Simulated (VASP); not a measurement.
The system is MgCd2O3.

```xyz
6
Lattice="3.6699 0.0000 0.0000 0.0000 3.6699 0.0000 0.0000 0.0000 7.7046" Properties=species:S:1:pos:R:3 pbc="T T T"
Mg    1.8350    1.8350    3.7968
Cd    0.0000    0.0000    5.4030
Cd    0.0000    0.0000    1.7479
O     1.8350    0.0000    6.6037
O     0.0000    1.8350    6.6037
O     1.8350    1.8350    7.2638
```

The cell was generated, and may not be a known phase.

- Program: VASP 6.6.1
- Task: relaxation of cell and atoms
- Functional: PBE
- Potentials or basis: VASP PAW PBE potentials, release 64 (Mg, Cd, O)
- Cutoff: 600 eV
- k mesh: 3 × 3 × 2
- Occupations: gaussian, width 0.15 eV
- Spin: no spin polarisation

At the start: pressure 0.5 GPa; volume 17.29 Å³/atom.

How do energy, volume and symmetry change on relaxing?

Over 18 steps the energy falls by 212.8 meV/atom and the volume is 16.11 Å³/atom (-6.9 %); space group P4mm (No. 99, to 0.1 Å) before and after.

Step by step:
```tsv
step	energy change (eV)	largest force (eV/Å)	pressure (GPa)	volume (Å³)
1	0.0000	2.1883	0.47	103.77
2	-0.4068	0.8478	-1.93	104.51
3	-0.4795	0.7492	-3.13	104.94
4	-0.5814	0.7331	0.14	99.41
5	-0.5846	0.7222	0.97	98.26
6	-0.6683	0.7152	1.13	96.80
7	-0.8441	0.7539	3.02	92.49
8	-0.9437	0.6532	0.33	94.94
9	-0.9763	0.5610	-1.79	97.43
10	-1.0655	0.5731	-1.24	97.02
11	-1.1418	0.6424	0.20	96.33
12	-1.2136	0.4309	0.14	96.50
13	-1.2284	0.6357	0.21	96.57
14	-1.2679	0.1942	-0.20	97.09
15	-1.2747	0.0893	-0.41	97.39
16	-1.2748	0.0849	-0.42	97.41
17	-1.2766	0.1073	0.36	96.43
18	-1.2767	0.0738	0.19	96.64
```

Final structure:
```cif
data_structure
_symmetry_space_group_name_H-M 'P 1'
_symmetry_Int_Tables_number 1
_cell_length_a 3.5567
_cell_length_b 3.5567
_cell_length_c 7.6394
_cell_angle_alpha 90.000
_cell_angle_beta 90.000
_cell_angle_gamma 90.000
_cell_volume 96.64
loop_
_atom_site_label
_atom_site_type_symbol
_atom_site_fract_x
_atom_site_fract_y
_atom_site_fract_z
_atom_site_occupancy
Mg1 Mg 0.50000 0.50000 0.42988 1
Cd1 Cd 0.00000 0.00000 0.70637 1
Cd2 Cd 0.00000 0.00000 0.14656 1
O1 O 0.50000 0.00000 0.91789 1
O2 O 0.00000 0.50000 0.91789 1
O3 O 0.50000 0.50000 0.95937 1
```

Caveat: the k points lie up to 0.59 Å⁻¹ apart in the final cell; the relaxation stopped at a loose force limit of 0.08 eV/Å, so its end isn't a converged minimum.

The PBE cell relaxation behind this (6 atoms in its input) needed 4.4 min of wall time on one MPI rank of Intel Xeon 8481C. Launch command: `mpirun -np 1 vasp_std > vasp.out`. The host was shared, so the time is rough.
